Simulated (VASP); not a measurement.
Write the native input for VASP 6.6.1 that does the following.

```yaml
Task: relaxation of cell and atoms
Functional: PBEsol
Potentials_or_basis: VASP PAW PBE potentials, release 64 (Zr_sv, O)
Cutoff: 600 eV
k_mesh: 8 × 8 × 8
Occupations: gaussian, width 0.02 eV
Spin: no spin polarisation
Target_pressure: 10 GPa
Dipole_correction: no
Further_INCAR_settings: ALGO = Normal; EDIFF = 1e-07; IBRION = 2; EDIFFG = -0.008; NSW = 70; ISIF = 3
```

The structure of ZrO2 lies in POSCAR:

```
ZrO2
1.0
    0.0000000000      2.5012174648      2.5012174648
    2.5012174648      0.0000000000      2.5012174648
    2.5012174648      2.5012174648      0.0000000000
Zr O
1 2
Direct
    0.0000000000      0.0000000000      0.0000000000
    0.2500000000      0.2500000000      0.2500000000
    0.7500000000      0.7500000000      0.7500000000
```

The input as run:

INCAR

```
SYSTEM = ZrO2
PREC     = Accurate       ! precision mode
ENCUT    = 600            ! plane-wave cutoff, eV
EDIFF    = 1E-7           ! SCF threshold, eV
ISMEAR   = 0              ! smearing method
SIGMA    = 0.02           ! smearing width, eV
LREAL    = .FALSE.        ! projectors in reciprocal space
LASPH    = .TRUE.         ! aspherical terms in the spheres
NELM     = 120            ! most SCF steps
ALGO     = Normal         ! electronic algorithm
ISIF     = 3              ! what is computed and relaxed
LWAVE    = .FALSE.        ! write WAVECAR
LCHARG   = .FALSE.        ! write CHGCAR
GGA      = PS             ! functional
IBRION   = 2              ! ionic algorithm
NSW      = 70             ! ionic steps
EDIFFG   = -0.008         ! ionic threshold
PSTRESS  = 100.0        
GGA_COMPAT= .FALSE.      
NELMIN   = 4
```

KPOINTS

```
Automatic mesh
0
G
  8 8 8
  0 0 0
```

Potentials or basis: VASP PAW PBE potentials, release 64 (Zr_sv, O).

The run is started by

```sh
$ cat potpaw_PBE.64/Zr_sv/POTCAR potpaw_PBE.64/O/POTCAR > POTCAR
$ mpirun -np 1 vasp_std > vasp.out
```

It gave:

- Relaxed volume: 10.45 Å³/atom
- Relaxed cell: a = 3.539 Å, b = 3.539 Å, c = 3.539 Å, α = 60.00°, β = 60.00°, γ = 60.00°
- Space group after relaxing (to 0.1 Å): Fm-3m (No. 225)
- Energy change on relaxing (the run minimises the enthalpy): -0.9 meV/atom
- Ionic steps: 3
- Pressure after relaxing: 10.0 GPa
- Band gap on the k mesh: 3.41 eV (least direct gap 3.88 eV)

Caveat: the cell is relaxed towards a set pressure, so the run minimises the enthalpy, not the energy; the PAW data sets were made with another functional, which shifts forces and pressure a little.

Wall time 90 s on 1 thread of AMD EPYC 7R13, with other jobs on the host, peak memory 0.17 GiB.
